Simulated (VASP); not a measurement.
TeW2Se3 (an interface model): single point with PBEsol+D3(BJ)

The system is TeW2Se3 (an interface model).

```
Se W Te
1.0
     3.29237    0.00000    0.00000
    -1.64619    2.85128    0.00000
     0.00000    0.00000   25.04000
Se W Te
3 2 1
Direct
  0.66667 0.33333 0.30730
  0.66667 0.33333 0.43975
  0.00000 0.00000 0.55406
  0.33333 0.66667 0.37363
  0.33333 0.66667 0.61967
  0.00000 0.00000 0.69561
```

| Item | Value |
| --- | --- |
| Program | VASP 6.6.1 |
| Task | single point |
| Functional | PBEsol |
| Dispersion | D3(BJ) |
| Potentials or basis | VASP PAW PBE potentials, release 64 (Se, W_sv, Te) |
| Cutoff | 400 eV |
| k mesh | 12 × 12 × 1 |
| Occupations | gaussian, width 0.04 eV |
| Spin | no spin polarisation |

```json
{"Largest force": "0.061 eV/Å", "Band gap on the k mesh": "0.84 eV (least direct gap 1.57 eV)", "Dispersion energy per atom": "-0.398 eV"}
```

Forces on the atoms (eV/Å):
```
Se   0.000  0.000 -0.061
Se   0.000  0.000  0.060
Se   0.000  0.000 -0.058
W    0.000  0.000 -0.001
W    0.000  0.000  0.016
Te   0.000  0.000  0.043
```

Levels at points of the mesh, in eV from the valence-band top:
```tsv
k point	band 24	band 25	band 26	band 27	band 28	band 29
(0.00, 0.00, 0.00)	-1.12	-1.12	0.00	2.42	2.42	2.65
(0.50, 0.00, 0.00)	-1.45	-1.30	-0.78	1.79	1.95	2.06
```

Wall time 3.6 min on 1 thread of Intel Xeon 8481C (shared host), peak memory 0.36 GiB.

Caveat: the PAW data sets were made with another functional, which shifts forces and pressure a little; spin-orbit coupling is left out, which moves the levels of the heavy elements.
